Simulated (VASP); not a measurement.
Runs of VASP 6.6.1 on Ba. The structure is that of space group Fm-3m (No. 225), or close to it. The cells are those of the table. This isn't the form of Ba at room conditions, which is bcc.

```csv
task,cell,cutoff (eV),gap on the mesh (eV),pressure (GPa)
relaxation of cell and atoms,"relaxed to 10 GPa from a = 4.572 Å, angles 60.0°, 1 atom",600,none,10.0
relaxation of cell and atoms,"relaxed from a = 4.572 Å, angles 60.0°, 1 atom",600,-,0.0
relaxation of cell and atoms,"relaxed to 30 GPa from a = 4.572 Å, angles 60.0°, 1 atom",600,none,30.0
single point,"a = 3.655 Å, angles 60.0°, 1 atom",520,none,11.4
single point,"a = 4.572 Å, angles 60.0°, 1 atom",520,-,0.0
relaxation of cell and atoms,"relaxed to 20 GPa from a = 4.572 Å, angles 60.0°, 1 atom",600,none,20.0
single point,"a = 3.337 Å, angles 60.0°, 1 atom",520,none,25.5
single point,"a = 3.224 Å, angles 60.0°, 1 atom",520,none,(a)
```

Alike in all rows: level r2SCAN; potentials or basis VASP PAW PBE potentials, release 64 (Ba_sv); no spin polarisation; k mesh 7 × 7 × 7; smearing fermi-dirac 0.1 eV.

Fill in the values left out.

(a) 37.9.

Caveats: the PAW data sets were made with another functional, which shifts forces and pressure a little; spin-orbit coupling is left out, which moves the levels of the heavy elements; the cell is relaxed towards a set pressure, so the run minimises the enthalpy, not the energy (at least some runs); the cell stands under pressure (at least some runs).

A k mesh can miss the band edges, and the runs leave out spin-orbit coupling on Ba.

A gap of «none» marks levels without a gap at the run's occupations.

Wall time of the runs: r2SCAN single point (4 runs), 20 to 60 s each; r2SCAN cell relaxation (4 runs), 1.9 to 16 min each. They ran on one MPI rank of Intel Xeon Platinum 8259CL (Skylake/Cascade Lake). Launch command: `mpirun -np 1 vasp_std > vasp.out`. The times give a sense of scale, and aren't a controlled comparison. The hosts were shared, so the times are rough.
